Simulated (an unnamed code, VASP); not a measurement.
SiO2 in VASP and in the unnamed code

POSCAR

```
SiO2
1.0
   -2.3959045471      2.3959045471      3.8962224086
    2.3959045471     -2.3959045471      3.8962224086
    2.3959045471      2.3959045471     -3.8962224086
Si O
2 4
Direct
    0.0000000000      0.0000000000      0.0000000000
    0.7500000000      0.2500000000      0.5000000000
    0.9731664815      0.6250000000      0.8481664815
    0.3750000000      0.2231664815      0.3481664815
    0.7768335185      0.1250000000      0.1518335185
    0.8750000000      0.0268335185      0.6518335185
```

The input INCAR.step1:

```
SYSTEM = SiO2
PREC = Accurate
ENCUT = 520
ISMEAR = 0
SIGMA = 0.05
LREAL = .FALSE.
LASPH = .TRUE.
NELM = 100
NBANDS = 25
GGA = PE
ALGO = Normal
EDIFF = 1E-4
LWAVE = .TRUE.
LCHARG = .FALSE.
```

The input INCAR.step2:

```
SYSTEM = SiO2
PREC = Accurate
ENCUT = 520
EDIFF = 1E-7
ISMEAR = 0
SIGMA = 0.05
LREAL = .FALSE.
LASPH = .TRUE.
NELM = 100
ALGO = Normal
ISIF = 2
LWAVE = .FALSE.
LCHARG = .FALSE.
METAGGA = R2SCAN
LMIXTAU = .TRUE.
NBANDS = 25
ISTART = 1
```

File KPOINTS:

```
regular mesh
0
G
  8 8 8
  0 0 0
```

Input for the unnamed code:

```yaml
crystal:
  lattice:
    - [-2.3959045471, 2.3959045471, 3.8962224086]
    - [2.3959045471, -2.3959045471, 3.8962224086]
    - [2.3959045471, 2.3959045471, -3.8962224086]
  atoms:
    - { symbol: Si, position: [0.0, 0.0, 0.0] }
    - { symbol: Si, position: [0.75, 0.25, 0.5] }
    - { symbol: O, position: [0.9731664815, 0.625, 0.8481664815] }
    - { symbol: O, position: [0.375, 0.2231664815, 0.3481664815] }
    - { symbol: O, position: [0.7768335185, 0.125, 0.1518335185] }
    - { symbol: O, position: [0.875, 0.0268335185, 0.6518335185] }
basis:
  ecutwfc: 500
kpoints:
  mp_grid: { grid: [8, 8, 8] }
hamiltonian:
  xc: r2scan
scf:
  occupations: { method: gaussian, width: 0.05 }
output:
  forces: true
  stress: true
  eigenvalues: true
```

Alike in both runs: task single point; functional r2SCAN; k mesh 8 × 8 × 8; occupations gaussian, width 0.05 eV; no spin polarisation.

|  | VASP | unnamed code |
| --- | --- | --- |
| version | VASP 6.6.1 | unnamed code |
| potentials or method | VASP PAW PBE potentials, release 64 (Si, O) | scalar-relativistic, plane waves, PAW |
| plane-wave cutoff (eV) | 520 | 500 |
| valence electrons in the cell | 32 | 32 |

The unnamed code gave:

- gap on the k mesh at the Fermi level (eV): 6.38
- least direct gap on the mesh (eV): 6.38
- pressure (GPa): -0.6
- traceless stress, the component that is largest in VASP (GPa): -4.33
- rms of the force components (eV/Å): 0.048

Question: What did VASP give for the same quantities?

Answer: gap on the k mesh at the Fermi level (eV): 6.38; least direct gap on the mesh (eV): 6.38; pressure (GPa): -0.5; traceless stress, the component that is largest in VASP (GPa): -4.27; rms of the force components (eV/Å): 0.049.

VASP's potentials were made for PBE, not for r2SCAN. Atom by atom the forces differ by 0.001 eV/Å (rms over components). With one functional, cell and mesh, what is left measures potentials, basis and numerics.

Cost of the runs:

- unnamed code: 47 s of wall time on 1 thread of an Intel Xeon at 2.5 GHz (Skylake/Cascade Lake), started by `dft run input.yaml --threads 1 --pin off --max-ram 2560MiB --backend cpu --events-out ev --progress --plain --runs-dir out`.

Each run was timed once on a shared host, so it is rough. A run may also have computed things that aren't shown. The unnamed code was a development build. These times show the scale of the cost.
